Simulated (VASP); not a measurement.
A run of VASP 6.6.1:

File INCAR:

```
PREC     = Accurate       # precision mode
ENCUT    = 500            # plane-wave cutoff, eV
EDIFF    = 1E-6           # SCF threshold, eV
ISMEAR   = 0              # smearing method
SIGMA    = 0.1            # smearing width, eV
LREAL    = F              # projectors in reciprocal space
LASPH    = T              # aspherical terms in the spheres
NELM     = 120            # most SCF steps
ALGO     = Normal         # electronic algorithm
ISIF     = 2              # what is computed and relaxed
LWAVE    = F              # write WAVECAR
LCHARG   = T              # write CHGCAR
GGA      = PE             # functional
LELF     = T              # ELF
LVHAR    = T            
NBANDS   = 20             # bands
GGA_COMPAT= F
```

The input KPOINTS:

```
Automatic mesh
0
Gamma
  4 4 4
```

Contents of POSCAR:

```
HfAs3
1.0
    4.6956731446      0.0000000000      0.0000000000
    0.0000000000      4.6956731446      0.0000000000
    0.0000000000      0.0000000000      4.6956731446
Hf As
1 3
Direct
    0.0000000000      0.0000000000      0.0000000000
    0.5000000000      0.0000000000      0.0000000000
    0.0000000000      0.5000000000      0.0000000000
    0.0000000000      0.0000000000      0.5000000000
```

Potentials or basis: VASP PAW PBE potentials, release 64 (Hf_pv, As).

Run with:

```bash
$ cat potpaw_PBE.64/Hf_pv/POTCAR potpaw_PBE.64/As/POTCAR > POTCAR
$ mpirun -np 1 vasp_std > vasp.out
```

Hardware: 1 thread of Intel Xeon 8481C, with other jobs on the host.

Estimate the wall time of this run.

Wall time 25 s on 1 thread of Intel Xeon 8481C, with other jobs on the host, peak memory 0.21 GiB. Counts: scf iterations 13, k points 10.
